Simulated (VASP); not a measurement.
# SiGe (R-3m) in VASP: G0W0 quasiparticle levels with PBE

Aim: the G0W0 quasiparticle levels of SiGe with PBE.

Program: VASP 6.6.1. These are calculated values, not measurements. Logs are shortened: lines on timing, memory, paths and dates and some standing lists are left out, and cuts for length are marked.

## 1. The cell of the first run

Symmetry: R-3m, No. 166, trigonal system. Conventional cell: a = 3.925 Å, b = 3.925 Å, c = 19.232 Å, α = 90.00°, β = 90.00°, γ = 120.00°. Within 3.2 Å of Si (site symmetry 3m) lie 3 Si at 2.39 Å and 1 Ge at 2.40 Å. Ge (site symmetry 3m) has 1 Si at 2.40 Å and 3 Ge at 2.42 Å within 3.2 Å.

## 2. G0W0 quasiparticle levels, PBE

The input, POSCAR:

```
SiGe
1.0
    1.9627184945      1.1331760511      6.4105976063
   -1.9627184945      1.1331760511      6.4105976063
    0.0000000000     -2.2663521023      6.4105976063
Si Ge
2 2
Direct
    0.1861189418      0.1861189418      0.1861189418
    0.8138810582      0.8138810582      0.8138810582
    0.6889769731      0.6889769731      0.6889769731
    0.3110230269      0.3110230269      0.3110230269
```

The input, INCAR.step1:

```
SYSTEM = SiGe
PREC     = Accurate       ! precision mode
ENCUT    = 500            ! plane-wave cutoff, eV
EDIFF    = 1E-8           ! SCF threshold, eV
ISMEAR   = 0              ! smearing method
SIGMA    = 0.01           ! smearing width, eV
LREAL    = .False.        ! projectors in reciprocal space
LASPH    = .True.         ! aspherical terms in the spheres
NELM     = 100            ! most SCF steps
ALGO     = Normal         ! electronic algorithm
LWAVE    = .True.         ! write WAVECAR
LCHARG   = .False.        ! write CHGCAR
GGA      = PE             ! functional
```

The input, INCAR.step2:

```
SYSTEM = SiGe
PREC     = Accurate       ! precision mode
ENCUT    = 500            ! plane-wave cutoff, eV
EDIFF    = 1E-8           ! SCF threshold, eV
ISMEAR   = 0              ! smearing method
SIGMA    = 0.01           ! smearing width, eV
LREAL    = .False.        ! projectors in reciprocal space
LASPH    = .True.         ! aspherical terms in the spheres
NELM     = 1              ! most SCF steps
ALGO     = Exact          ! electronic algorithm
LWAVE    = .True.         ! write WAVECAR
LCHARG   = .False.        ! write CHGCAR
GGA      = PE             ! functional
NBANDS   = 339            ! bands
LOPTICS  = .True.         ! frequency-dependent dielectric function
ISTART   = 1
```

The input, INCAR.step3:

```
SYSTEM = SiGe
PREC     = Accurate       ! precision mode
ENCUT    = 500            ! plane-wave cutoff, eV
EDIFF    = 1E-8           ! SCF threshold, eV
ISMEAR   = 0              ! smearing method
SIGMA    = 0.01           ! smearing width, eV
LREAL    = .False.        ! projectors in reciprocal space
LASPH    = .True.         ! aspherical terms in the spheres
ALGO     = EVGW0          ! electronic algorithm
LWAVE    = .False.        ! write WAVECAR
LCHARG   = .False.        ! write CHGCAR
GGA      = PE             ! functional
NELMGW   = 1            
NBANDS   = 339            ! bands
ENCUTGW  = 140.0          ! cutoff of the response function
NOMEGA   = 96             ! frequency points
PRECFOCK = Fast         
ISTART   = 1            
NBANDSGW = 26           
OMEGAMAX = 20
```

The input, KPOINTS:

```
regular mesh
0
Gamma
  4 4 4
  0 0 0
```

Potentials or basis: VASP PAW PBE potentials, release 64 (Si_GW, Ge_d_GW).

Started as:

```
$ cat potpaw_PBE.64/Si_GW/POTCAR potpaw_PBE.64/Ge_d_GW/POTCAR > POTCAR
$ cp INCAR.step1 INCAR
$ mpirun -np 1 vasp_std > vasp.out
$ cp INCAR.step2 INCAR
$ mpirun -np 1 vasp_std > vasp.out
$ cp INCAR.step3 INCAR
$ mpirun -np 1 vasp_std > vasp.out
```

OUTCAR:

```text
SYSTEM = SiGe
   PREC = Accurate
   ENCUT = 500
   EDIFF = 1E-8
   ISMEAR = 0
   LREAL = .False.
   LASPH = .True.
   GGA = PE
   NELMGW = 1
   ENCUTGW = 140.0
   PRECFOCK = Fast
   ISTART = 1

 ion  position               nearest neighbor table
   1  0.186  0.186  0.186-   2 2.39   2 2.39   2 2.39   4 2.40
   2  0.814  0.814  0.814-   1 2.39   1 2.39   1 2.39   3 2.40
   3  0.689  0.689  0.689-   2 2.40   4 2.42   4 2.42   4 2.42
   4  0.311  0.311  0.311-   1 2.40   3 2.42   3 2.42   3 2.42

  LATTYP: Found a trigonal (rhomboedric) cell.
 ALAT       =     6.7994200871
 COS(alpha) =     0.8333511667

  Lattice vectors:

 A1 = (   1.9627184945,   1.1331760511,   6.4105976063)
 A2 = (  -1.9627184945,   1.1331760511,   6.4105976063)
 A3 = (   0.0000000000,  -2.2663521023,   6.4105976063)

Analysis of symmetry for initial positions (statically):
=====================================================================
 Subroutine PRICEL returns:
 Original cell was already a primitive cell.

 Routine SETGRP: Setting up the symmetry group for a
 trigonal (rhombohedral) supercell.

 Subroutine GETGRP returns: Found 12 space group operations
 (whereof 12 operations were pure point group operations)
 out of a pool of 12 trial point group operations.

The static configuration has the point symmetry D_3d.

Analysis of symmetry for dynamics (positions and initial velocities):
=====================================================================
 Subroutine PRICEL returns:
 Original cell was already a primitive cell.

 Routine SETGRP: Setting up the symmetry group for a
 trigonal (rhombohedral) supercell.

 Subroutine GETGRP returns: Found 12 space group operations
 (whereof 12 operations were pure point group operations)
 out of a pool of 12 trial point group operations.

The dynamic configuration has the point symmetry D_3d.

 Subroutine INISYM returns: Found 12 space group operations
 (whereof 12 operations are pure point group operations),
 and found     1 'primitive' translations

----------------------------------------------------------------------------------------

                                     Primitive cell

  volume of cell :      85.5471

  direct lattice vectors                    reciprocal lattice vectors
     1.962718495  1.133176051  6.410597606     0.254748708  0.147079235  0.051997232
    -1.962718495  1.133176051  6.410597606    -0.254748708  0.147079235  0.051997232
     0.000000000 -2.266352102  6.410597606     0.000000000 -0.294158470  0.051997232

  length of vectors
     6.799420087  6.799420087  6.799420087     0.298718793  0.298718793  0.298718793

  position of ions in fractional coordinates (direct lattice)
     0.186118942  0.186118942  0.186118942
     0.813881058  0.813881058  0.813881058
     0.688976973  0.688976973  0.688976973
     0.311023027  0.311023027  0.311023027

  ion indices of the primitive-cell ions
   primitive index   ion index
                 1           1
                 2           2
                 3           3
                 4           4

----------------------------------------------------------------------------------------

 KPOINTS: regular mesh

Automatic generation of k-mesh.
 Grid dimensions read from file:
 generate k-points for:    4    4    4

 Generating k-lattice:

  Cartesian coordinates                     Fractional coordinates (reciprocal lattice)
     0.063687177  0.036769809  0.012999308     0.250000000  0.000000000  0.000000000
    -0.063687177  0.036769809  0.012999308     0.000000000  0.250000000  0.000000000
     0.000000000 -0.073539617  0.012999308    -0.000000000 -0.000000000  0.250000000

  Length of vectors
     0.074679698  0.074679698  0.074679698

  Shift w.r.t. Gamma in fractional coordinates (k-lattice)
     0.000000000  0.000000000  0.000000000

 Subroutine IBZKPT returns following result:
 ===========================================

 Found     13 irreducible k-points:

 Following reciprocal coordinates:
            Coordinates               Weight
  0.000000  0.000000  0.000000      1.000000
  0.250000  0.000000  0.000000      6.000000
  0.500000  0.000000  0.000000      3.000000
  0.250000  0.250000  0.000000      6.000000
  0.500000  0.250000  0.000000     12.000000
 -0.250000  0.250000  0.000000      6.000000
  0.500000  0.500000  0.000000      3.000000
  0.250000  0.250000  0.250000      2.000000
  0.500000  0.250000  0.250000      6.000000
 -0.250000  0.250000  0.250000      6.000000
  0.500000  0.500000  0.250000      6.000000
 -0.250000  0.500000  0.250000      6.000000
  0.500000  0.500000  0.500000      1.000000
   k-points           NKPTS =     13   k-points in BZ     NKDIM =     64   number of bands    NBANDS=    339
   number of dos      NEDOS =    301   number of ions     NIONS =      4
   total plane-waves  NPLWV = 125000
   dimension x,y,z NGX =    50 NGY =   50 NGZ =   50
   dimension x,y,z NGXF=   100 NGYF=  100 NGZF=  100
   ions per type =               2   2
   NGX,Y,Z   is equivalent  to a cutoff of  12.23, 12.23, 12.23 a.u.
   NGXF,Y,Z  is equivalent  to a cutoff of  24.45, 24.45, 24.45 a.u.
 SYSTEM =  SiGe
   PREC   = accura    normal or accurate (medium, high low for compatibility)
   ISTART =      1    job   : 0-new  1-cont  2-samecut
   ICHARG =      0    charge: 1-file 2-atom 10-const
   ISPIN  =      1    spin polarized calculation?
   LNONCOLLINEAR =      F non collinear calculations
   LSORBIT =      F    spin-orbit coupling
   LASPH  =      T    aspherical Exc in radial PAW
   ENCUT  =  500.0 eV  36.75 Ry    6.06 a.u.  12.40 12.40 12.40*2*pi/ulx,y,z
   NELM   =     60;   NELMIN=  2; NELMDL=  0     # of ELM steps
   EDIFF  = 0.1E-07   stopping-criterion for ELM
   LREAL  =      F    real-space projection
   EDIFFG = 0.1E-06   stopping-criterion for IOM
   NSW    =      0    number of steps for IOM
   IBRION =     -1    ionic relax: 0-MD 1-quasi-New 2-CG
   NFREE  =      0    steps in history (QN), initial steepest desc. (CG)
   ISIF   =      0    stress and relaxation
   ISYM   =      3    0-nonsym 1-usesym 2-fastsym
   POTIM  = 0.5000    time-step for ionic-motion
   TEBEG  =    0.0;   TEEND  =   0.0 temperature during run
   PSTRESS=    0.0 pullay stress
   NELECT =      36.0000    total number of electrons
   NUPDOWN=      -1.0000    fix difference up-down
   EMIN   =  10.00;   EMAX   =-10.00  energy-range for DOS
   EFERMI =   0.00;   METHOD = LEGACY
   ISMEAR =     0;   SIGMA  =   0.01  broadening in eV -4-tet -1-fermi 0-gaus
   EFERMI_NEDOS =   21; number of points for ismear=-14 and -15
   IALGO  =     38    algorithm
   IMIX   =      4    mixing-type and parameters
     AMIX     =   0.40;   BMIX     =  1.00
     AMIX_MAG =   1.60;   BMIX_MAG =  1.00
  volume/ion in A,a.u.               =      21.39       144.33
  Fermi-wavevector in a.u.,A,eV,Ry     =   1.226800  2.318317 20.477305  1.505039
  Thomas-Fermi vector in A             =   2.361788
   LORBIT       =      0    0 simple, 1 ext, 2 COOP (PROOUT), +10 PAW based schemes
   GGA     = PE    functional components
   LHFCALC =     T    Hartree Fock is set to
   PRECFOCK=fast      Normal, Fast or Accurate (Low or Medium for compatibility)
   ENCUT4O =  -1.0   cutoff for four orbital integrals eV
   NKREDX  =     1    reduce k-point grid by
   NKREDY  =     1    reduce k-point grid by
   NKREDZ  =     1    reduce k-point grid by
   AEXX    =    1.0000 exact exchange contribution
   HFSCREEN=    0.0000 screening length (either q_TF or 0.3 A-1)
   HFSCREENC=   0.0000 screening length for correlation (either q_TF or 0.3 A-1)
   ENCUTFOCK=  -1.0 apply spherical cutoff to Coloumb kernel
   IVDW    =     0    specifies the selected vdW correction
   LEPSILON=     F    determine dielectric tensor
   LRPA    =     F    only Hartree local field effects (RPA)
   LRPAFORCE           =     F    calculate RPA forces
   ENCUTGW             = 140.0    cutoff for response function in eV
   ENCUTGWSOFT         = 112.0    soft cutoff for Coulomb kernel in GW response function in eV
   ENCUTLF             =  -1.0    cutoff for local field effects
   NELMGW              =     1    number of iterations in solving QP/BSE equation
   NELMHF              =     1    number of iterations in the inner HF iteration
   NKREDLFX            =     1    NKREDLFY  =   1   NKREDLFZ  =   1
 non-spin polarized calculation
 Gauss-broadening in eV      SIGMA  =   0.01
  energy-cutoff  :      500.00
  volume of cell :       85.55
 maximum number of plane-waves:      2184
 NGX is ok and might be reduce to    50
  NGX = 28; NGY = 28; NGZ = 28
   NGX = 25   NGY = 25   NGZ = 25
 maximum number of plane-waves:       329

 QP shifts <psi_nk| G(iteration)W_0 |psi_nk>: iteration 1
 for sc-GW calculations column KS-energies equals QP-energies in previous step
 and V_xc(KS)=  KS-energies - (<T + V_ion + V_H > + <T+V_H+V_ion>^1  + <V_x>^1)

 k-point   1 :       0.0000    0.0000    0.0000
  band No.  KS-energies  QP-energies   sigma(KS)   V_xc(KS)     V^pw_x(r,r')   Z            occupation Imag(sigma)

      1     -20.4348     -23.4801     -27.5854     -22.9870     -37.9619       0.6623       2.0000       0.2416
      2     -20.4348     -23.4801     -27.5854     -22.9870     -37.9619       0.6623       2.0000       0.2416
      3     -20.3542     -23.4137     -27.6322     -23.0140     -37.9820       0.6625       2.0000       0.2410
      4     -20.3542     -23.4137     -27.6322     -23.0140     -37.9820       0.6625       2.0000       0.2410
      5     -20.2859     -23.3588     -27.7136     -23.0897     -38.0519       0.6646       2.0000       0.2393
      6     -20.2859     -23.3588     -27.7136     -23.0897     -38.0519       0.6646       2.0000       0.2393
[... 18 lines left out ...]
     25       7.7310       7.7640     -10.0667     -10.1105      -5.5414       0.7547       0.0000      -0.0859
     26      11.2008      10.9740      -8.0404      -7.7478      -2.6784       0.7747       0.0000      -0.2498

 k-point   2 :       0.2500    0.0000    0.0000
  band No.  KS-energies  QP-energies   sigma(KS)   V_xc(KS)     V^pw_x(r,r')   Z            occupation Imag(sigma)

      1     -20.4446     -23.4888     -27.5791     -22.9805     -37.9569       0.6620       2.0000       0.2451
      2     -20.4314     -23.4748     -27.5776     -22.9819     -37.9547       0.6622       2.0000       0.2472
      3     -20.3477     -23.4051     -27.6381     -23.0253     -37.9881       0.6628       2.0000       0.2441
      4     -20.3209     -23.3893     -27.6770     -23.0507     -38.0192       0.6633       2.0000       0.2305
      5     -20.3054     -23.3753     -27.6962     -23.0734     -38.0418       0.6641       2.0000       0.2387
      6     -20.2568     -23.3406     -27.7514     -23.1137     -38.0838       0.6649       2.0000       0.2338
[... 18 lines left out ...]
     25       9.6886       9.7497     -10.3834     -10.4660      -5.1898       0.7404       0.0000      -0.1653
     26      10.7330      10.7933     -10.2917     -10.3735      -4.7291       0.7368       0.0000      -0.2243

 k-point   3 :       0.5000    0.0000    0.0000
  band No.  KS-energies  QP-energies   sigma(KS)   V_xc(KS)     V^pw_x(r,r')   Z            occupation Imag(sigma)

      1     -20.4482     -23.4929     -27.5849     -22.9819     -37.9604       0.6615       2.0000       0.2450
      2     -20.4044     -23.4580     -27.6099     -23.0061     -37.9804       0.6633       2.0000       0.2472
      3     -20.3663     -23.4216     -27.6257     -23.0209     -37.9834       0.6635       2.0000       0.2537
      4     -20.3369     -23.4018     -27.6416     -23.0245     -37.9908       0.6638       2.0000       0.2465
      5     -20.2865     -23.3646     -27.7179     -23.0828     -38.0513       0.6641       2.0000       0.2256
      6     -20.2264     -23.3051     -27.7913     -23.1449     -38.1161       0.6626       2.0000       0.2038
[... 264 lines left out ...]
      1     -20.4622     -23.4964     -27.5591     -22.9641     -37.9412       0.6603       2.0000       0.2472
      2     -20.4003     -23.4557     -27.6086     -23.0067     -37.9754       0.6639       2.0000       0.2488
      3     -20.3616     -23.4220     -27.6373     -23.0279     -37.9908       0.6640       2.0000       0.2516
      4     -20.3039     -23.3751     -27.6935     -23.0633     -38.0338       0.6633       2.0000       0.2349
      5     -20.2810     -23.3570     -27.7225     -23.0901     -38.0624       0.6640       2.0000       0.2212
      6     -20.2514     -23.3366     -27.7552     -23.1131     -38.0866       0.6646       2.0000       0.2264
[... 18 lines left out ...]
     25      10.3485      10.3396     -10.3675     -10.3557      -5.2352       0.7483       0.0000      -0.1761
     26      10.5575      10.5835     -10.4564     -10.4915      -5.0649       0.7413       0.0000      -0.2098

 k-point  13 :       0.5000    0.5000    0.5000
  band No.  KS-energies  QP-energies   sigma(KS)   V_xc(KS)     V^pw_x(r,r')   Z            occupation Imag(sigma)

      1     -20.4351     -23.4746     -27.5842     -22.9879     -37.9611       0.6613       2.0000       0.2412
      2     -20.4351     -23.4746     -27.5842     -22.9879     -37.9611       0.6613       2.0000       0.2412
      3     -20.3542     -23.4103     -27.6307     -23.0140     -37.9806       0.6620       2.0000       0.2408
      4     -20.3542     -23.4103     -27.6307     -23.0140     -37.9806       0.6620       2.0000       0.2408
      5     -20.2859     -23.3593     -27.7122     -23.0898     -38.0510       0.6649       2.0000       0.2400
      6     -20.2859     -23.3593     -27.7122     -23.0898     -38.0510       0.6649       2.0000       0.2400
[... 18 lines left out ...]
     25      10.0799      10.1651     -10.6268     -10.7429      -5.2294       0.7339       0.0000      -0.1828
     26      10.5439      10.6401     -10.9453     -11.0745      -5.4683       0.7443       0.0000      -0.2186
```

Run time: 1.7 h. Hardware: 1 thread of Intel Xeon Platinum 8259CL at 2.50GHz (Skylake/Cascade Lake), shared host; peak memory 1.6 GiB.

Results:

* Quasiparticle gap: 1.03 eV
* Least direct quasiparticle gap: 1.24 eV
* Band gap of the starting levels on the mesh: 0.50 eV
* Least direct gap of the starting levels on the mesh: 0.50 eV

Caveat: the k points lie up to 0.47 Å⁻¹ apart; bands, screening cutoff and mesh are small and nothing is extrapolated, so the quasiparticle values aren't converged.
